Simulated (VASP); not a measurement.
# Yb3Fe (Pm-3m) in VASP: single point with r2SCAN

Aim: the single point of Yb3Fe with r2SCAN.

Program: VASP 6.6.1. These are calculated values, not measurements. Logs are shortened: lines on timing, memory, paths and dates and some standing lists are left out, and cuts for length are marked.

**1. The cell of the first run**

The structure is cubic, space group Pm-3m (No. 221). The conventional cell has a = 5.008 Å, b = 5.008 Å, c = 5.008 Å, α = 90.00°, β = 90.00°, γ = 90.00°. Within 4.7 Å of Yb (site symmetry 4/mmm) lie 8 Yb at 3.54 Å and 4 Fe at 3.54 Å. Within 4.7 Å of Fe (site symmetry m-3m) lie 12 Yb at 3.54 Å.

**2. Single point, r2SCAN**

Input file POSCAR:

```
Yb3Fe
1.0
    5.0076948700      0.0000000000      0.0000000000
    0.0000000000      5.0076948700      0.0000000000
    0.0000000000      0.0000000000      5.0076948700
Yb Fe
3 1
Direct
    0.0000000000      0.5000000000      0.5000000000
    0.5000000000      0.0000000000      0.5000000000
    0.5000000000      0.5000000000      0.0000000000
    0.0000000000      0.0000000000      0.0000000000
```

Input file INCAR.step1:

```
SYSTEM = Yb3Fe
PREC = Accurate
ENCUT = 520
ISMEAR = -1
SIGMA = 0.1
LREAL = .FALSE.
LASPH = .TRUE.
NELM = 100
NBANDS = 48
GGA = PE
ALGO = Normal
EDIFF = 1E-4
LWAVE = .TRUE.
LCHARG = .FALSE.
```

Input file INCAR.step2:

```
SYSTEM = Yb3Fe
PREC = Accurate
ENCUT = 520
EDIFF = 1E-6
ISMEAR = -1
SIGMA = 0.1
LREAL = .FALSE.
LASPH = .TRUE.
NELM = 100
ALGO = Normal
ISIF = 2
LWAVE = .FALSE.
LCHARG = .FALSE.
METAGGA = R2SCAN
LMIXTAU = .TRUE.
NBANDS = 48
ISTART = 1
```

Input file KPOINTS:

```
Automatic mesh
0
G
  5 5 5
  0 0 0
```

Potentials or basis: VASP PAW PBE potentials, release 64 (Yb, Fe).

Run with:

```
$ cat potpaw_PBE.64/Yb/POTCAR potpaw_PBE.64/Fe/POTCAR > POTCAR
$ cp INCAR.step1 INCAR
$ mpirun -np 1 vasp_std > vasp.out
$ cp INCAR.step2 INCAR
$ mpirun -np 1 vasp_std > vasp.out
```

OUTCAR:

```text
SYSTEM = Yb3Fe
   PREC = Accurate
   ENCUT = 520
   EDIFF = 1E-6
   ISMEAR = -1
   LREAL = .FALSE.
   LASPH = .TRUE.
   NELM = 100
   ISIF = 2
   METAGGA = R2SCAN
   ISTART = 1

 ion  position               nearest neighbor table
   1  0.000  0.500  0.500-   2 3.54   3 3.54   3 3.54   2 3.54   2 3.54   3 3.54   3 3.54   2 3.54

   2  0.500  0.000  0.500-   1 3.54   3 3.54   3 3.54   1 3.54   3 3.54   3 3.54   1 3.54   1 3.54

   3  0.500  0.500  0.000-   1 3.54   2 3.54   1 3.54   2 3.54   2 3.54   2 3.54   1 3.54   1 3.54

   4  0.000  0.000  0.000-

  LATTYP: Found a simple cubic cell.
 ALAT       =     5.0076948700

  Lattice vectors:

 A1 = (   5.0076948700,   0.0000000000,   0.0000000000)
 A2 = (   0.0000000000,   5.0076948700,   0.0000000000)
 A3 = (   0.0000000000,   0.0000000000,   5.0076948700)

Analysis of symmetry for initial positions (statically):
=====================================================================
 Subroutine PRICEL returns:
 Original cell was already a primitive cell.

 Routine SETGRP: Setting up the symmetry group for a
 simple cubic supercell.

 Subroutine GETGRP returns: Found 48 space group operations
 (whereof 48 operations were pure point group operations)
 out of a pool of 48 trial point group operations.

The static configuration has the point symmetry O_h .

Analysis of symmetry for dynamics (positions and initial velocities):
=====================================================================
 Subroutine PRICEL returns:
 Original cell was already a primitive cell.

 Routine SETGRP: Setting up the symmetry group for a
 simple cubic supercell.

 Subroutine GETGRP returns: Found 48 space group operations
 (whereof 48 operations were pure point group operations)
 out of a pool of 48 trial point group operations.

The dynamic configuration has the point symmetry O_h .

 Subroutine INISYM returns: Found 48 space group operations
 (whereof 48 operations are pure point group operations),
 and found     1 'primitive' translations

----------------------------------------------------------------------------------------

                                     Primitive cell

  volume of cell :     125.5780
[... 72 lines left out ...]
   ISPIN  =      1    spin polarized calculation?
   LNONCOLLINEAR =      F non collinear calculations
   LSORBIT =      F    spin-orbit coupling
   LASPH  =      T    aspherical Exc in radial PAW
   ENCUT  =  520.0 eV  38.22 Ry    6.18 a.u.   9.31  9.31  9.31*2*pi/ulx,y,z
   NELM   =    100;   NELMIN=  2; NELMDL=  0     # of ELM steps
   EDIFF  = 0.1E-05   stopping-criterion for ELM
   LREAL  =      F    real-space projection
   EDIFFG = 0.1E-04   stopping-criterion for IOM
   NSW    =      0    number of steps for IOM
   IBRION =     -1    ionic relax: 0-MD 1-quasi-New 2-CG
   NFREE  =      0    steps in history (QN), initial steepest desc. (CG)
   ISIF   =      2    stress and relaxation
   ISYM   =      2    0-nonsym 1-usesym 2-fastsym
   POTIM  = 0.5000    time-step for ionic-motion
   TEBEG  =    0.0;   TEEND  =   0.0 temperature during run
   PSTRESS=    0.0 pullay stress
   NELECT =      80.0000    total number of electrons
   NUPDOWN=      -1.0000    fix difference up-down
   EMIN   =  10.00;   EMAX   =-10.00  energy-range for DOS
   EFERMI =   0.00;   METHOD = LEGACY
   ISMEAR =    -1;   SIGMA  =   0.10  broadening in eV -4-tet -1-fermi 0-gaus
   EFERMI_NEDOS =   21; number of points for ismear=-14 and -15
   IALGO  =     38    algorithm
   IMIX   =      4    mixing-type and parameters
     AMIX     =   0.40;   BMIX     =  1.00
     AMIX_MAG =   1.60;   BMIX_MAG =  1.00
  volume/ion in A,a.u.               =      31.39       211.86
  Fermi-wavevector in a.u.,A,eV,Ry     =   1.408641  2.661945 26.997622  1.984269
  Thomas-Fermi vector in A             =   2.530778
   LORBIT       =      0    0 simple, 1 ext, 2 COOP (PROOUT), +10 PAW based schemes
   METAGGA = R2SCAN    functional components
   LHFCALC =     F    Hartree Fock is set to
   AEXX    =    0.0000 exact exchange contribution
   IVDW    =     0    specifies the selected vdW correction
   LEPSILON=     F    determine dielectric tensor
   LRPA    =     F    only Hartree local field effects (RPA)
 non-spin polarized calculation
  energy-cutoff  :      520.00
  volume of cell :      125.58
 maximum number of plane-waves:      3407
 NGX is ok and might be reduce to    40
   NGX = 19   NGY = 19   NGZ = 19

 number of electron      80.0000033 magnetization

 Free energy of the ion-electron system (eV)
  ---------------------------------------------------
  ext. energy  EPLUGINS =         0.00000000
  ---------------------------------------------------
  free energy    TOTEN  =      -117.78955400 eV

  energy without entropy =     -117.35204617  energy(sigma->0) =     -117.57080008

 E-fermi :   1.4317     XC(G=0): -10.3404

 val. band max:        1.3445785680   @ k =   0.4000   0.4000   0.4000
 cond. band min:       1.4395124716   @ k =   0.4000   0.4000   0.0000
 fundamental gap:      0.0949339036
 Fermi energy:         1.4316640857

 k-point     1 :       0.0000    0.0000    0.0000
  band No.  band energies     occupation
      1     -51.9727      2.00000
      2     -51.9411      2.00000
      3     -51.9411      2.00000
      4     -23.8424      2.00000
      5     -23.8424      2.00000
      6     -23.8424      2.00000
[... 499 lines left out ...]
     47       4.5604      0.00000
     48       4.5604      0.00000

------------------------ aborting loop because EDIFF is reached ----------------------------------------

  FORCE on cell =-STRESS in cart. coord.  units (eV):
  Direction    XX          YY          ZZ          XY          YZ          ZX
  --------------------------------------------------------------------------------------
  -------------------------------------------------------------------------------------
  Total       -5.2257669     -5.2257669     -5.2257669     -0.0000000     -0.0000000      0.0000000
  in kB      -66.6725463    -66.6725463    -66.6725463     -0.0000000     -0.0000000      0.0000000
  external PRESSURE =     -66.6725463 kB  Pullay stress =       0.0000000 kB

 VOLUME and BASIS-vectors are now :
 -----------------------------------------------------------------------------
  energy-cutoff  :      520.00
  volume of cell :      125.58
      direct lattice vectors                 reciprocal lattice vectors
     5.007694870  0.000000000  0.000000000     0.199692678  0.000000000  0.000000000
     0.000000000  5.007694870  0.000000000     0.000000000  0.199692678  0.000000000
     0.000000000  0.000000000  5.007694870     0.000000000  0.000000000  0.199692678

 POSITION                                       TOTAL-FORCE (eV/Angst)
 -----------------------------------------------------------------------------------
      0.00000      2.50385      2.50385         0.000000      0.000000      0.000000
      2.50385      0.00000      2.50385         0.000000      0.000000      0.000000
      2.50385      2.50385      0.00000         0.000000      0.000000      0.000000
      0.00000      0.00000      0.00000         0.000000      0.000000      0.000000
 -----------------------------------------------------------------------------------
    total drift:                               -0.000000     -0.000000     -0.000000

  FREE ENERGIE OF THE ION-ELECTRON SYSTEM (eV)
  ---------------------------------------------------
  free  energy   TOTEN  =      -117.7895539981 eV

  energy  without entropy=     -117.3520461674  energy(sigma->0) =     -117.57080008
```

OUTCAR.step1:

```text
SYSTEM = Yb3Fe
   PREC = Accurate
   ENCUT = 520
   ISMEAR = -1
   LREAL = .FALSE.
   LASPH = .TRUE.
[... 724 lines left out ...]
      2.50385      0.00000      2.50385         0.000000      0.000000      0.000000
      2.50385      2.50385      0.00000         0.000000      0.000000      0.000000
      0.00000      0.00000      0.00000         0.000000      0.000000      0.000000
 -----------------------------------------------------------------------------------
    total drift:                               -0.000000     -0.000000     -0.000000

  FREE ENERGIE OF THE ION-ELECTRON SYSTEM (eV)
  ---------------------------------------------------
  free  energy   TOTEN  =       -16.6012312376 eV

  energy  without entropy=      -16.1272392485  energy(sigma->0) =      -16.36423524
```

OSZICAR.step1:

```text
N       E                     dE             d eps       ncg     rms          rms(c)
DAV:   1     0.827685988210E+03    0.82769E+03   -0.23331E+04  1424   0.109E+04
DAV:   2     0.197292215980E+03   -0.63039E+03   -0.58388E+03  1600   0.166E+03
[... 37 lines left out ...]
DAV:  40    -0.166045227649E+02    0.18712E-02   -0.86409E-03  1808   0.131E+00    0.668E+00
DAV:  41    -0.166161156541E+02   -0.11593E-01   -0.58809E-03  1640   0.328E+00    0.369E+00
DAV:  42    -0.166021336658E+02    0.13982E-01   -0.11882E-02  1280   0.550E+00    0.302E+00
DAV:  43    -0.166009607668E+02    0.11729E-02   -0.35701E-03  1592   0.875E-01    0.279E+00
DAV:  44    -0.166011621798E+02   -0.20141E-03   -0.27002E-04   632   0.108E+00    0.233E+00
DAV:  45    -0.166012312376E+02   -0.69058E-04   -0.67868E-04  1064   0.661E-01
   1 F= -.16601231E+02 E0= -.16364235E+02  d E =-.473992E+00
```

Run time: 13 min. Hardware: 1 thread of Intel Xeon Platinum 8375C at 2.90GHz (Ice Lake), shared host; peak memory 0.3 GiB.

Results:

```yaml
Free_energy: -117.7896 eV
Pressure: -6.7 GPa
```

Caveat: the cell stands under tension; the PAW data sets were made with another functional, which shifts forces and pressure a little; spin-orbit coupling is left out, which moves the levels of the heavy elements; the run has no spin polarisation.
